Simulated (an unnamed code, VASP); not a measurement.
# Te2W: VASP beside the unnamed code

```
Te W
1.0
     3.40274    0.00000    0.00000
    -1.70137    2.94686    0.00000
     0.00000    0.00000   21.84000
Te W
2 1
Direct
  0.66667 0.33333 0.34049
  0.66667 0.33333 0.50928
  0.33333 0.66667 0.42486
```

Alike in both runs: task single point; functional HSE06; k mesh 6 × 6 × 1; occupations gaussian, width 0.04 eV; no spin polarisation.

|  | VASP | unnamed code |
| --- | --- | --- |
| version | VASP 6.6.1 | unnamed code |
| potentials or method | VASP PAW PBE potentials, release 64 (Te, W_sv), cutoff 400 eV | scalar-relativistic, plane waves, PAW |
| valence electrons in the cell | 26 | 46 |

```csv
,VASP,unnamed code,unnamed code less VASP
gap on the k mesh at the Fermi level (eV),1.70,1.71,+0.013
least direct gap on the mesh (eV),2.04,2.05,+0.006
```

VASP's potentials hold 26 valence electrons a cell and the unnamed code's 46, so a difference there can come from the potentials and not from the codes. The unnamed code's warnings: xc potential rough in thin density.

Neither program's run includes spin-orbit coupling.

Run times:

|  | VASP | unnamed code |
| --- | --- | --- |
| wall time | not given | 43 s |
| run on | 1 core | 2 threads |
| processor | AMD EPYC 7R43 (Zen 3) | Arm Neoverse V2 |
| launch command | `mpirun -np 1 vasp_std > vasp.out` | `dft run input.yaml --threads 2 --pin off --max-ram 5120MiB --backend cpu --events-out ev --progress --plain --runs-dir out` |

Each time is that of a single run on a host shared with other jobs, which can slow it. A time includes anything else that the run computed. The unnamed code was a development build.
